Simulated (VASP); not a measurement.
# RuW9 (v1.c) in VASP: single point with PBE

Aim: the single point of RuW9 (v1.c) with PBE.

Everything below comes from runs of VASP 6.6.1. Logs are shortened: lines on timing, memory, paths and dates and some standing lists are left out, and cuts for length are marked.

### Step 1. The cell of the first run

The cell holds a slab with vacuum, 10 atoms: a = 3.184 Å, b = 4.502 Å, c = 21.005 Å, α = 90.00°, β = 90.00°, γ = 90.00°.

### Step 2. Single point, PBE

File INCAR:

```
SYSTEM = RuW9
ALGO     = Normal         ! electronic algorithm
DIPOL    = 0.5 0.5 0.500
EDIFF    = 1E-7           ! SCF threshold, eV
ENCUT    = 520            ! plane-wave cutoff, eV
GGA      = PE             ! functional
IDIPOL   = 3            
ISIF     = 2              ! what is computed and relaxed
ISMEAR   = 1              ! smearing method
LASPH    = .True.         ! aspherical terms in the spheres
LCHARG   = .False.        ! write CHGCAR
LDIPOL   = .True.       
LREAL    = .False.        ! projectors in reciprocal space
LWAVE    = .False.        ! write WAVECAR
NBANDS   = 81             ! bands
NELM     = 100            ! most SCF steps
PREC     = Accurate       ! precision mode
SIGMA    = 0.1            ! smearing width, eV
```

File KPOINTS:

```
k-points
0
Gamma
  12 8 1
  0 0 0
```

File POSCAR:

```
RuW9
1.0
    1.8381193119      2.5994932959      0.0000000000
   -3.6762387237      2.5994932951      0.0000000000
    0.0000000000      0.0000000000     21.0048631033
W Ru
9 1
Direct
    0.0000000000      0.0000000000      0.2916246703
    0.5000000000      0.5000000000      0.2913890986
    0.5000000000      1.0000000000      0.3911945765
    1.0000000000      0.5000000000      0.3960109395
    0.5000000000      0.5000000000      0.5000015774
    0.5000000000      1.0000000000      0.6088079086
    0.0000000000      0.5000000000      0.6039920739
    0.0000000000      1.0000000000      0.7083782016
    0.5000000000      0.5000000000      0.7086137147
    0.0000000000      1.0000000000      0.5000016741
```

Potentials or basis: VASP PAW PBE potentials, release 64 (W_sv, Ru_pv).

Launch:

```bash
cat potpaw_PBE.64/W_sv/POTCAR potpaw_PBE.64/Ru_pv/POTCAR > POTCAR
mpirun -np 1 vasp_std > vasp.out
```

OUTCAR:

```text
SYSTEM = RuW9
   EDIFF = 1E-7
   ENCUT = 520
   GGA = PE
   ISIF = 2
   ISMEAR = 1
   LASPH = .True.
   LREAL = .False.
   NELM = 100
   PREC = Accurate

 ion  position               nearest neighbor table
   1  0.000  0.000  0.292-   3 2.63   3 2.63   2 2.76   2 2.76   2 2.76   2 2.76   4 3.14   4 3.14

   2  0.500  0.500  0.291-   4 2.71   4 2.71   1 2.76   1 2.76   1 2.76   1 2.76   3 3.08   3 3.08

   3  0.500  0.000  0.391-   1 2.63   1 2.63   4 2.76   4 2.76   4 2.76   4 2.76  10 2.79  10 2.79
                             2 3.08   2 3.08   5 3.21   5 3.21
   4  0.000  0.500  0.396-   5 2.70   5 2.70   2 2.71   2 2.71   3 2.76   3 2.76   3 2.76   3 2.76
                            10 3.14  10 3.14   1 3.14   1 3.14
   5  0.500  0.500  0.500-   7 2.70   7 2.70   4 2.70   4 2.70  10 2.76  10 2.76  10 2.76  10 2.76
                             6 3.21   6 3.21   3 3.21   3 3.21
   6  0.500  0.000  0.609-   8 2.63   8 2.63   7 2.76   7 2.76   7 2.76   7 2.76  10 2.79  10 2.79
                             9 3.08   9 3.08   5 3.21   5 3.21
   7  0.000  0.500  0.604-   5 2.70   5 2.70   9 2.71   9 2.71   6 2.76   6 2.76   6 2.76   6 2.76
                            10 3.14  10 3.14   8 3.14   8 3.14
   8  0.000  0.000  0.708-   6 2.63   6 2.63   9 2.76   9 2.76   9 2.76   9 2.76   7 3.14   7 3.14

   9  0.500  0.500  0.709-   7 2.71   7 2.71   8 2.76   8 2.76   8 2.76   8 2.76   6 3.08   6 3.08

  10  0.000  0.000  0.500-   5 2.76   5 2.76   5 2.76   5 2.76   6 2.79   6 2.79   3 2.79   3 2.79
                             7 3.14   7 3.14   4 3.14   4 3.14

  LATTYP: Found a simple orthorhombic cell.
 ALAT       =     3.1837160678
 B/A-ratio  =     1.4142135814
 C/A-ratio  =     6.5975930818

  Lattice vectors:

 A1 = (   1.8381193119,   2.5994932959,   0.0000000000)
 A2 = (  -3.6762387237,   2.5994932951,   0.0000000000)
 A3 = (   0.0000000000,   0.0000000000,  21.0048631033)

Analysis of symmetry for initial positions (statically):
=====================================================================
 Subroutine PRICEL returns:
 Original cell was already a primitive cell.

 Routine SETGRP: Setting up the symmetry group for a
 simple orthorhombic supercell.

 Subroutine GETGRP returns: Found  8 space group operations
 (whereof  8 operations were pure point group operations)
 out of a pool of  8 trial point group operations.

The static configuration has the point symmetry D_2h.

Analysis of symmetry for dynamics (positions and initial velocities):
=====================================================================
 Subroutine PRICEL returns:
 Original cell was already a primitive cell.

 Routine SETGRP: Setting up the symmetry group for a
 simple orthorhombic supercell.

 Subroutine GETGRP returns: Found  8 space group operations
 (whereof  8 operations were pure point group operations)
 out of a pool of  8 trial point group operations.

The dynamic configuration has the point symmetry D_2h.

 Subroutine INISYM returns: Found  8 space group operations
 (whereof  8 operations are pure point group operations),
 and found     1 'primitive' translations

----------------------------------------------------------------------------------------

                                     Primitive cell

  volume of cell :     301.0950

  direct lattice vectors                    reciprocal lattice vectors
     1.838119312  2.599493296  0.000000000     0.181344772  0.256460239  0.000000000
    -3.676238724  2.599493295  0.000000000    -0.181344772  0.128230116  0.000000000
     0.000000000  0.000000000 21.004863103     0.000000000  0.000000000  0.047608023

  length of vectors
     3.183716068  4.502454502 21.004863103     0.314098361  0.222101078  0.047608023

  position of ions in fractional coordinates (direct lattice)
     0.000000000  0.000000000  0.291624670
     0.500000000  0.500000000  0.291389099
     0.500000000  0.000000000  0.391194576
     0.000000000  0.500000000  0.396010940
     0.500000000  0.500000000  0.500001577
     0.500000000  0.000000000  0.608807909
     0.000000000  0.500000000  0.603992074
     0.000000000  0.000000000  0.708378202
     0.500000000  0.500000000  0.708613715
     0.000000000  0.000000000  0.500001674

  ion indices of the primitive-cell ions
   primitive index   ion index
                 1           1
                 2           2
                 3           3
                 4           4
                 5           5
                 6           6
                 7           7
                 8           8
                 9           9
                10          10

----------------------------------------------------------------------------------------

 KPOINTS: k-points

Automatic generation of k-mesh.
 Grid dimensions read from file:
 generate k-points for:   12    8    1

 Generating k-lattice:

  Cartesian coordinates                     Fractional coordinates (reciprocal lattice)
     0.015112064  0.021371687  0.000000000     0.083333333  0.000000000  0.000000000
    -0.022668096  0.016028765  0.000000000     0.000000000  0.125000000  0.000000000
     0.000000000  0.000000000  0.047608023     0.000000000  0.000000000  1.000000000

  Length of vectors
     0.026174863  0.027762635  0.047608023

  Shift w.r.t. Gamma in fractional coordinates (k-lattice)
     0.000000000  0.000000000  0.000000000

 Subroutine IBZKPT returns following result:
 ===========================================

 Found     35 irreducible k-points:

 Following reciprocal coordinates:
            Coordinates               Weight
  0.000000  0.000000  0.000000      1.000000
  0.083333  0.000000  0.000000      2.000000
  0.166667  0.000000  0.000000      2.000000
  0.250000  0.000000  0.000000      2.000000
  0.333333  0.000000  0.000000      2.000000
  0.416667  0.000000  0.000000      2.000000
[... 16 lines left out ...]
  0.083333  0.375000  0.000000      4.000000
  0.166667  0.375000  0.000000      4.000000
 [... further k-points ...]
   k-points           NKPTS =     35   k-points in BZ     NKDIM =     35   number of bands    NBANDS=     81
   number of dos      NEDOS =    301   number of ions     NIONS =     10
   total plane-waves  NPLWV = 138240
   dimension x,y,z NGX =    24 NGY =   36 NGZ =  160
   dimension x,y,z NGXF=    48 NGYF=   72 NGZF=  320
   ions per type =               9   1
   NGX,Y,Z   is equivalent  to a cutoff of  12.53, 13.29, 12.66 a.u.
   NGXF,Y,Z  is equivalent  to a cutoff of  25.06, 26.58, 25.33 a.u.
 SYSTEM =  RuW9
   PREC   = accura    normal or accurate (medium, high low for compatibility)
   ISTART =      0    job   : 0-new  1-cont  2-samecut
   ICHARG =      2    charge: 1-file 2-atom 10-const
   ISPIN  =      1    spin polarized calculation?
   LNONCOLLINEAR =      F non collinear calculations
   LSORBIT =      F    spin-orbit coupling
   LASPH  =      T    aspherical Exc in radial PAW
   ENCUT  =  520.0 eV  38.22 Ry    6.18 a.u.   5.92  8.37 39.06*2*pi/ulx,y,z
   NELM   =    100;   NELMIN=  2; NELMDL= -5     # of ELM steps
   EDIFF  = 0.1E-06   stopping-criterion for ELM
   LREAL  =      F    real-space projection
   EDIFFG = 0.1E-05   stopping-criterion for IOM
   NSW    =      0    number of steps for IOM
   IBRION =     -1    ionic relax: 0-MD 1-quasi-New 2-CG
   NFREE  =      0    steps in history (QN), initial steepest desc. (CG)
   ISIF   =      2    stress and relaxation
   ISYM   =      2    0-nonsym 1-usesym 2-fastsym
   POTIM  = 0.5000    time-step for ionic-motion
   TEBEG  =    0.0;   TEEND  =   0.0 temperature during run
   PSTRESS=    0.0 pullay stress
   NELECT =     140.0000    total number of electrons
   NUPDOWN=      -1.0000    fix difference up-down
   EMIN   =  10.00;   EMAX   =-10.00  energy-range for DOS
   EFERMI =   0.00;   METHOD = LEGACY
   ISMEAR =     1;   SIGMA  =   0.10  broadening in eV -4-tet -1-fermi 0-gaus
   EFERMI_NEDOS =   21; number of points for ismear=-14 and -15
   IALGO  =     38    algorithm
   IMIX   =      4    mixing-type and parameters
     AMIX     =   0.40;   BMIX     =  1.00
     AMIX_MAG =   1.60;   BMIX_MAG =  1.00
  volume/ion in A,a.u.               =      30.11       203.19
  Fermi-wavevector in a.u.,A,eV,Ry     =   1.268283  2.396708 21.885556  1.608543
  Thomas-Fermi vector in A             =   2.401386
   LORBIT       =      0    0 simple, 1 ext, 2 COOP (PROOUT), +10 PAW based schemes
   GGA     = PE    functional components
   LHFCALC =     F    Hartree Fock is set to
   AEXX    =    0.0000 exact exchange contribution
   IVDW    =     0    specifies the selected vdW correction
   LEPSILON=     F    determine dielectric tensor
   LRPA    =     F    only Hartree local field effects (RPA)
 non-spin polarized calculation
 Methfessel and Paxton  Order N= 1 SIGMA  =   0.10
  energy-cutoff  :      520.00
  volume of cell :      301.09
 maximum number of plane-waves:      8184
 NGX is ok and might be reduce to    24
   NGX = 11   NGY = 17   NGZ = 79

 number of electron     139.9999975 magnetization

 dipolmoment           0.000000      0.000000     -0.002923 electrons x Angstroem

 Free energy of the ion-electron system (eV)
  ---------------------------------------------------
  ext. energy  EPLUGINS =         0.00000000
  ---------------------------------------------------
  free energy    TOTEN  =      -119.28176851 eV

  energy without entropy =     -119.28202126  energy(sigma->0) =     -119.28185276

 E-fermi :   3.7986     XC(G=0):  -8.1463

 val. band max:        3.7924985318   @ k =  -0.0000   0.2500   0.0000
 cond. band min:       3.8140968373   @ k =  -0.0000   0.1250   0.0000
 fundamental gap:      0.0215983055
 Fermi energy:         3.7985574088

 k-point     1 :       0.0000    0.0000    0.0000
  band No.  band energies     occupation
      1     -70.6240      2.00000
      2     -70.4539      2.00000
      3     -70.4381      2.00000
      4     -70.2891      2.00000
      5     -70.2728      2.00000
      6     -70.1669      2.00000
[... 73 lines left out ...]
     80       5.8550      0.00000
     81       5.9045      0.00000

 k-point     2 :       0.0833    0.0000    0.0000
  band No.  band energies     occupation
      1     -70.6229      2.00000
      2     -70.4518      2.00000
      3     -70.4361      2.00000
      4     -70.2895      2.00000
      5     -70.2733      2.00000
      6     -70.1656      2.00000
[... 73 lines left out ...]
     80       5.8783      0.00000
     81       5.9474      0.00000
[... 1762 lines left out ...]
     80       4.8956     -0.00000
     81       4.9261     -0.00000

 k-point    24 :       0.1667    0.3750    0.0000
  band No.  band energies     occupation
      1     -70.6195      2.00000
      2     -70.4325      2.00000
      3     -70.4170      2.00000
      4     -70.3044      2.00000
      5     -70.2883      2.00000
      6     -70.1482      2.00000
[... 73 lines left out ...]
     80       5.2733     -0.00000
     81       5.3325     -0.00000

 [... further k-points ...]

------------------------ aborting loop because EDIFF is reached ----------------------------------------

 vacuum level on the upper side and lower side of the slab       (xc-potential included)        -0.312        -0.276

  FORCE on cell =-STRESS in cart. coord.  units (eV):
  Direction    XX          YY          ZZ          XY          YZ          ZX
  --------------------------------------------------------------------------------------
  -------------------------------------------------------------------------------------
  Total       -6.6661522     -7.7606724      0.3527479     -1.5478852      0.0000000      0.0000000
  in kB      -35.4717235    -41.2958504      1.8770310     -8.2365589      0.0000000      0.0000000
  external PRESSURE =     -24.9635143 kB  Pullay stress =       0.0000000 kB

 VOLUME and BASIS-vectors are now :
 -----------------------------------------------------------------------------
  energy-cutoff  :      520.00
  volume of cell :      301.09
      direct lattice vectors                 reciprocal lattice vectors
     1.838119312  2.599493296  0.000000000     0.181344772  0.256460239  0.000000000
    -3.676238724  2.599493295  0.000000000    -0.181344772  0.128230116  0.000000000
     0.000000000  0.000000000 21.004863103     0.000000000  0.000000000  0.047608023

 POSITION                                       TOTAL-FORCE (eV/Angst)
 -----------------------------------------------------------------------------------
      0.00000      0.00000      6.12554        -0.000000      0.000000     -0.036604
     -0.91906      2.59949      6.12059        -0.000000     -0.000000     -0.026628
      0.91906      1.29975      8.21699        -0.000000      0.000000      0.020800
     -1.83812      1.29975      8.31816         0.000000      0.000000     -0.006134
     -0.91906      2.59949     10.50246        -0.000000      0.000000     -0.000000
      0.91906      1.29975     12.78793        -0.000000     -0.000000     -0.020800
     -1.83812      1.29975     12.68677         0.000000      0.000000      0.006134
      0.00000      0.00000     14.87939        -0.000000      0.000000      0.036604
     -0.91906      2.59949     14.88433         0.000000     -0.000000      0.026628
      0.00000      0.00000     10.50247        -0.000000      0.000000     -0.000000
 -----------------------------------------------------------------------------------
    total drift:                                0.000000      0.000000     -0.758608

  FREE ENERGIE OF THE ION-ELECTRON SYSTEM (eV)
  ---------------------------------------------------
  free  energy   TOTEN  =      -119.2817685072 eV

  energy  without entropy=     -119.2820212608  energy(sigma->0) =     -119.28185276

 vacuum level on the upper side and lower side of the slab         8.305         8.343
```

Run time: 47 min. Hardware: 1 thread of Intel Xeon Platinum 8259CL at 2.50GHz (Skylake/Cascade Lake), shared host; peak memory 0.76 GiB.

Results:

| Item | Value |
| --- | --- |
| Free energy | -119.2818 eV |
| Largest force | 0.037 eV/Å |
| Band gap on the k mesh | zero (band 70 reaches 4.79 eV, above the bottom of band 71 at 3.13 eV) |

Forces in eV/Å, atoms in the order of the input:
```
W    0.000  0.000 -0.037
W    0.000  0.000 -0.027
W    0.000  0.000  0.021
W    0.000  0.000 -0.006
W    0.000  0.000  0.000
W    0.000  0.000 -0.021
W    0.000  0.000  0.006
W    0.000  0.000  0.037
W    0.000  0.000  0.027
Ru   0.000  0.000  0.000
```

Caveat: spin-orbit coupling is left out, which moves the levels of the heavy elements.
